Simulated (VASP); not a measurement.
# CsAu16 in VASP: single point with PBE

Aim: the single point of CsAu16 with PBE.

Everything below comes from runs of VASP 6.6.1. Logs are shortened: lines on timing, memory, paths and dates and some standing lists are left out, and cuts for length are marked.

### Step 1. The cell of the first run

The cell holds a slab with vacuum, 17 atoms: a = 5.880 Å, b = 5.880 Å, c = 26.202 Å, α = 90.00°, β = 90.00°, γ = 120.00°.

### Step 2. Single point, PBE

INCAR reads:

```
SYSTEM = CsAu16
PREC = Accurate
ENCUT = 520
EDIFF = 1E-6
ISMEAR = 0
SIGMA = 0.1
LREAL = Auto
LASPH = .True.
NELM = 60
ALGO = Normal
ISIF = 2
LWAVE = .False.
LCHARG = .False.
LDIPOL = .True.
IDIPOL = 3
DIPOL = 0.5 0.5 0.476
GGA = PE
NBANDS = 106
```

KPOINTS reads:

```
Automatic mesh
0
Gamma
  6 6 1
  0 0 0
```

POSCAR reads:

```
CsAu16
1.0
    5.8804601870      0.0000000000      0.0000000000
   -2.9402300935      5.0926279079      0.0000000000
    0.0000000000      0.0000000000     26.2020634554
Au Cs
16 1
Direct
    0.3333333333      0.1666666667      0.3244019317
    0.3333333333      0.6666666667      0.3244019317
    0.8333333333      0.1666666667      0.3244019317
    0.8333333333      0.6666666667      0.3244019317
    0.6666666667      0.3333333333      0.4160240218
    0.6666666667      0.8333333333      0.4160240218
    0.1666666667      0.3333333333      0.4160240218
    0.1666666667      0.8333333333      0.4160240218
   -0.0045110869      0.4977444565      0.5054548232
    0.0000000000      0.0000000000      0.5075708133
    0.5022555435      0.4977444565      0.5054548232
    0.5022555435      0.0045110869      0.5054548232
    0.3333333333      0.6666666667      0.5917113231
    0.3338000957      0.1669000478      0.6020344617
    0.8330999522      0.6661999043      0.6020344617
    0.8330999522      0.1669000478      0.6020344617
    0.3333333333      0.6666666667      0.7125283135
```

Potentials or basis: VASP PAW PBE potentials, release 64 (Au, Cs_sv).

Started as:

```
$ cat potpaw_PBE.64/Au/POTCAR potpaw_PBE.64/Cs_sv/POTCAR > POTCAR
$ mpirun -np 1 vasp_std > vasp.out
```

OUTCAR:

```text
SYSTEM = CsAu16
   PREC = Accurate
   ENCUT = 520
   EDIFF = 1E-6
   ISMEAR = 0
   LREAL = Auto
   LASPH = .True.
   NELM = 60
   ISIF = 2
   GGA = PE

 ion  position               nearest neighbor table
   1  0.333  0.167  0.324-   7 2.94   3 2.94   3 2.94   2 2.94   2 2.94   4 2.94   4 2.94   5 2.94
                             8 2.94
   2  0.333  0.667  0.324-   8 2.94   4 2.94   4 2.94   3 2.94   1 2.94   1 2.94   3 2.94   6 2.94
                             7 2.94
   3  0.833  0.167  0.324-   5 2.94   1 2.94   1 2.94   2 2.94   4 2.94   4 2.94   2 2.94   7 2.94
                             6 2.94
   4  0.833  0.667  0.324-   6 2.94   2 2.94   2 2.94   1 2.94   3 2.94   3 2.94   1 2.94   8 2.94
                             5 2.94
   5  0.667  0.333  0.416-   9 2.88  11 2.88  12 2.88   3 2.94   7 2.94   7 2.94   6 2.94   6 2.94
                             8 2.94   8 2.94   1 2.94   4 2.94
   6  0.667  0.833  0.416-  12 2.90  11 2.90  10 2.94   4 2.94   8 2.94   8 2.94   7 2.94   5 2.94
                             5 2.94   7 2.94   2 2.94   3 2.94
   7  0.167  0.333  0.416-  11 2.90   9 2.90  10 2.94   1 2.94   5 2.94   5 2.94   6 2.94   8 2.94
                             8 2.94   6 2.94   3 2.94   2 2.94
   8  0.167  0.833  0.416-  12 2.90   9 2.90  10 2.94   2 2.94   6 2.94   6 2.94   5 2.94   7 2.94
                             7 2.94   5 2.94   4 2.94   1 2.94
   9  0.995  0.498  0.505-  13 2.84   5 2.88   7 2.90   8 2.90  11 2.90  12 2.90  10 2.94  10 2.94
                            11 2.98  12 2.98  15 3.04  16 3.04
  10  0.000  0.000  0.508-   6 2.94   7 2.94   8 2.94  12 2.94   9 2.94  11 2.94  11 2.94  12 2.94
                             9 2.94  16 3.00  14 3.00  15 3.00
  11  0.502  0.498  0.505-  13 2.84   5 2.88   7 2.90   6 2.90   9 2.90  12 2.90  10 2.94  10 2.94
                             9 2.98  12 2.98  15 3.04  14 3.04
  12  0.502  0.005  0.505-  13 2.84   5 2.88   8 2.90   6 2.90  11 2.90   9 2.90  10 2.94  10 2.94
                            11 2.98   9 2.98  14 3.04  16 3.04
  13  0.333  0.667  0.592-   9 2.84  12 2.84  11 2.84  15 2.95  14 2.95  16 2.95  16 2.95  15 2.95
                            14 2.95  17 3.17
  14  0.334  0.167  0.602-  16 2.94  15 2.94  16 2.94  15 2.94  13 2.95  13 2.95  10 3.00  12 3.04
                            11 3.04
  15  0.833  0.666  0.602-  14 2.94  16 2.94  14 2.94  16 2.94  13 2.95  13 2.95  10 3.00   9 3.04
                            11 3.04
  16  0.833  0.167  0.602-  14 2.94  15 2.94  14 2.94  15 2.94  13 2.95  13 2.95  10 3.00  12 3.04
                             9 3.04
  17  0.333  0.667  0.713-  13 3.17

  LATTYP: Found a hexagonal cell.
 ALAT       =     5.8804601870
 C/A-ratio  =     4.4557845172

  Lattice vectors:

 A1 = (   5.8804601870,   0.0000000000,   0.0000000000)
 A2 = (  -2.9402300935,   5.0926279079,   0.0000000000)
 A3 = (   0.0000000000,   0.0000000000,  26.2020634554)

Analysis of symmetry for initial positions (statically):
=====================================================================
 Subroutine PRICEL returns:
 Original cell was already a primitive cell.

 Routine SETGRP: Setting up the symmetry group for a
 hexagonal supercell.

 Subroutine GETGRP returns: Found  6 space group operations
 (whereof  6 operations were pure point group operations)
 out of a pool of 24 trial point group operations.

The static configuration has the point symmetry C_3v.

Analysis of symmetry for dynamics (positions and initial velocities):
=====================================================================
 Subroutine PRICEL returns:
 Original cell was already a primitive cell.

 Routine SETGRP: Setting up the symmetry group for a
 hexagonal supercell.

 Subroutine GETGRP returns: Found  6 space group operations
 (whereof  6 operations were pure point group operations)
 out of a pool of 24 trial point group operations.

The dynamic configuration has the point symmetry C_3v.

 Subroutine INISYM returns: Found  6 space group operations
 (whereof  6 operations are pure point group operations),
 and found     1 'primitive' translations

----------------------------------------------------------------------------------------

                                     Primitive cell

  volume of cell :     784.6731

  direct lattice vectors                    reciprocal lattice vectors
     5.880460187  0.000000000  0.000000000     0.170054718  0.098181137  0.000000000
    -2.940230093  5.092627908  0.000000000     0.000000000  0.196362275  0.000000000
[... 52 lines left out ...]
 Generating k-lattice:

  Cartesian coordinates                     Fractional coordinates (reciprocal lattice)
     0.028342453  0.016363523  0.000000000     0.166666667  0.000000000  0.000000000
     0.000000000  0.032727046  0.000000000     0.000000000  0.166666667  0.000000000
     0.000000000  0.000000000  0.038164933     0.000000000  0.000000000  1.000000000

  Length of vectors
     0.032727046  0.032727046  0.038164933

  Shift w.r.t. Gamma in fractional coordinates (k-lattice)
     0.000000000  0.000000000  0.000000000

 Subroutine IBZKPT returns following result:
 ===========================================

 Found      7 irreducible k-points:

 Following reciprocal coordinates:
            Coordinates               Weight
  0.000000  0.000000  0.000000      1.000000
  0.166667 -0.000000  0.000000      6.000000
  0.333333  0.000000  0.000000      6.000000
  0.500000  0.000000  0.000000      3.000000
  0.166667  0.166667  0.000000      6.000000
  0.333333  0.166667  0.000000     12.000000
  0.333333  0.333333  0.000000      2.000000
   k-points           NKPTS =      7   k-points in BZ     NKDIM =      7   number of bands    NBANDS=    106
   number of dos      NEDOS =    301   number of ions     NIONS =     17
   total plane-waves  NPLWV = 451584
   dimension x,y,z NGX =    48 NGY =   48 NGZ =  196
   dimension x,y,z NGXF=    96 NGYF=   96 NGZF=  392
   ions per type =              16   1
   NGX,Y,Z   is equivalent  to a cutoff of  13.57, 13.57, 12.44 a.u.
   NGXF,Y,Z  is equivalent  to a cutoff of  27.14, 27.14, 24.87 a.u.
 SYSTEM =  CsAu16
   PREC   = accura    normal or accurate (medium, high low for compatibility)
   ISTART =      0    job   : 0-new  1-cont  2-samecut
   ICHARG =      2    charge: 1-file 2-atom 10-const
   ISPIN  =      1    spin polarized calculation?
   LNONCOLLINEAR =      F non collinear calculations
   LSORBIT =      F    spin-orbit coupling
   LASPH  =      T    aspherical Exc in radial PAW
   ENCUT  =  520.0 eV  38.22 Ry    6.18 a.u.  10.93 10.93 48.72*2*pi/ulx,y,z
   NELM   =     60;   NELMIN=  2; NELMDL= -5     # of ELM steps
   EDIFF  = 0.1E-05   stopping-criterion for ELM
   LREAL  =      T    real-space projection
   EDIFFG = 0.1E-04   stopping-criterion for IOM
   NSW    =      0    number of steps for IOM
[... 5 lines left out ...]
   TEBEG  =    0.0;   TEEND  =   0.0 temperature during run
   PSTRESS=    0.0 pullay stress
   NELECT =     185.0000    total number of electrons
   NUPDOWN=      -1.0000    fix difference up-down
   EMIN   =  10.00;   EMAX   =-10.00  energy-range for DOS
   EFERMI =   0.00;   METHOD = LEGACY
   ISMEAR =     0;   SIGMA  =   0.10  broadening in eV -4-tet -1-fermi 0-gaus
   EFERMI_NEDOS =   21; number of points for ismear=-14 and -15
   IALGO  =     38    algorithm
   IMIX   =      4    mixing-type and parameters
     AMIX     =   0.40;   BMIX     =  1.00
     AMIX_MAG =   1.60;   BMIX_MAG =  1.00
  volume/ion in A,a.u.               =      46.16       311.48
  Fermi-wavevector in a.u.,A,eV,Ry     =   1.011352  1.911179 13.916496  1.022834
  Thomas-Fermi vector in A             =   2.144397
   LORBIT       =      0    0 simple, 1 ext, 2 COOP (PROOUT), +10 PAW based schemes
   GGA     = PE    functional components
   LHFCALC =     F    Hartree Fock is set to
   AEXX    =    0.0000 exact exchange contribution
   IVDW    =     0    specifies the selected vdW correction
   LEPSILON=     F    determine dielectric tensor
   LRPA    =     F    only Hartree local field effects (RPA)
 non-spin polarized calculation
 Gauss-broadening in eV      SIGMA  =   0.10
  energy-cutoff  :      520.00
  volume of cell :      784.67
 maximum number of plane-waves:     21172
 NGX is ok and might be reduce to    48

 dipolmoment           0.000000      0.000000      0.382925 electrons x Angstroem

 number of electron     185.0000002 magnetization

 dipolmoment           0.000000      0.000000     -0.592954 electrons x Angstroem

 Free energy of the ion-electron system (eV)
  ---------------------------------------------------
  ext. energy  EPLUGINS =         0.00000000
  ---------------------------------------------------
  free energy    TOTEN  =       -50.83585169 eV

  energy without entropy =      -50.77043223  energy(sigma->0) =      -50.80314196

 E-fermi :   1.3315     XC(G=0):  -5.8723

 val. band max:        1.3247566117   @ k =   0.0000   0.0000   0.0000
 cond. band min:       1.3457153498   @ k =   0.0000   0.0000   0.0000
 fundamental gap:      0.0209587381
 Fermi energy:         1.3314606925

 k-point     1 :       0.0000    0.0000    0.0000
  band No.  band energies     occupation
      1     -22.0520      2.00000
      2      -9.0124      2.00000
      3      -8.8630      2.00000
      4      -8.8630      2.00000
      5      -7.5208      2.00000
      6      -6.3893      2.00000
[... 738 lines left out ...]
    103       4.3460      0.00000
    104       4.3480      0.00000
 [bands above 104 left out]

------------------------ aborting loop because EDIFF is reached ----------------------------------------

 vacuum level on the upper side and lower side of the slab       (xc-potential included)        -2.322         1.318

  FORCE on cell =-STRESS in cart. coord.  units (eV):
  Direction    XX          YY          ZZ          XY          YZ          ZX
  --------------------------------------------------------------------------------------
  -------------------------------------------------------------------------------------
  Total       -7.9278787     -7.9278787     -0.0559360      0.0000000      0.0000000      0.0000000
  in kB      -16.1874644    -16.1874644     -0.1142124      0.0000000      0.0000000      0.0000000
  external PRESSURE =     -10.8297137 kB  Pullay stress =       0.0000000 kB

 VOLUME and BASIS-vectors are now :
 -----------------------------------------------------------------------------
  energy-cutoff  :      520.00
  volume of cell :      784.67
      direct lattice vectors                 reciprocal lattice vectors
     5.880460187  0.000000000  0.000000000     0.170054718  0.098181137  0.000000000
    -2.940230093  5.092627908  0.000000000     0.000000000  0.196362275  0.000000000
     0.000000000  0.000000000 26.202063455     0.000000000  0.000000000  0.038164933

 POSITION                                       TOTAL-FORCE (eV/Angst)
 -----------------------------------------------------------------------------------
      1.47012      0.84877      8.50000        -0.005735     -0.003311     -0.021229
     -0.00000      3.39509      8.50000         0.000000     -0.000000     -0.006218
      4.41035      0.84877      8.50000         0.005735     -0.003311     -0.021229
      2.94023      3.39509      8.50000         0.000000      0.006622     -0.021229
      2.94023      1.69754     10.90069         0.000000     -0.000000     -0.055127
      1.47012      4.24386     10.90069         0.044919      0.025934      0.045639
[... 9 lines left out ...]
      4.40829      0.84996     15.77455        -0.001594      0.000920     -0.003304
     -0.00000      3.39509     18.66971         0.000000     -0.000000      0.007394
 -----------------------------------------------------------------------------------
    total drift:                               -0.000000      0.000000      0.001603

  FREE ENERGIE OF THE ION-ELECTRON SYSTEM (eV)
  ---------------------------------------------------
  free  energy   TOTEN  =       -50.8358516905 eV

  energy  without entropy=      -50.7704322287  energy(sigma->0) =      -50.80314196

 vacuum level on the upper side and lower side of the slab         2.281         6.003
```

Wall time 18 min (1 thread of Intel Xeon 6975P-C (Granite Rapids), shared host); peak memory 1 GiB.

What came out:

```yaml
Free_energy: -50.8359 eV
Largest_force: 0.069 eV/Å
Band_gap_on_the_k_mesh: zero (an odd number of electrons rules out a gap without spin polarisation)
```

Forces on the atoms (eV/Å):
```
Au  -0.006 -0.003 -0.021
Au   0.000  0.000 -0.006
Au   0.006 -0.003 -0.021
Au   0.000  0.007 -0.021
Au   0.000  0.000 -0.055
Au   0.045  0.026  0.046
Au   0.000 -0.052  0.046
Au  -0.045  0.026  0.046
Au  -0.005 -0.003 -0.002
Au   0.000  0.000  0.001
Au   0.005 -0.003 -0.002
Au   0.000  0.006 -0.002
Au   0.000  0.000 -0.005
Au   0.002  0.001 -0.003
Au   0.000 -0.002 -0.003
Au  -0.002  0.001 -0.003
Cs   0.000  0.000  0.007
```

Caveat: spin-orbit coupling is left out, which moves the levels of the heavy elements.

The gap in the log of VASP goes by the Fermi energy; the results here count the filled bands.